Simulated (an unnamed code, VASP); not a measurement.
One calculation of V, two programs

```
CELL_PARAMETERS angstrom
0.00000 2.35262 2.35262
2.35262 0.00000 2.35262
2.35262 2.35262 0.00000
ATOMIC_POSITIONS crystal
V 0.00000 0.00000 0.00000
```

Alike in both runs: task relaxation of cell and atoms; functional PBEsol; k mesh 8 × 8 × 8; occupations gaussian, width 0.1 eV; collinear spin.

|  | VASP | unnamed code |
| --- | --- | --- |
| version | VASP 6.6.1 | unnamed code |
| potentials or method | VASP PAW PBE potentials, release 64 (V_sv), cutoff 500 eV | scalar-relativistic, plane waves, PAW |
| valence electrons in the cell | 13 | 13 |

The unnamed code gave:

| Item | Value |
| --- | --- |
| gap on the k mesh at the Fermi level, each at its own relaxed structure (eV) | none |
| net moment per atom (μB) | 0.00 |
| relaxed volume (Å³/atom) | 13.42 |
| relaxed cell length with the largest relative difference (Å) | 2.668 |

Q: What did VASP give for the same quantities?

A: gap on the k mesh at the Fermi level, each at its own relaxed structure (eV): none; net moment per atom (μB): 0.00; relaxed volume (Å³/atom): 13.45; relaxed cell length with the largest relative difference (Å): 2.669.

VASP's potentials were made for PBE, not for PBEsol. A gap of «none» marks a metal or a gap that the smearing closes. The unnamed code's warnings: given moment on shells, seeded moment not kept.

Noted on VASP's run: the volume moved by over 15 %.

How long it took:

- unnamed code: 8.6 s of wall time on 1 thread of an Intel Xeon 6975P-C (Granite Rapids), started by `dft run input.yaml --threads 1 --pin off --max-ram 2560MiB --backend cpu --events-out ev --progress --plain --runs-dir out`.

Each run was timed once on a host shared with other jobs, which can slow it. The unnamed code's time covers its whole relaxation, of 8 steps. The unnamed code was a development build. These times show the scale of the cost.
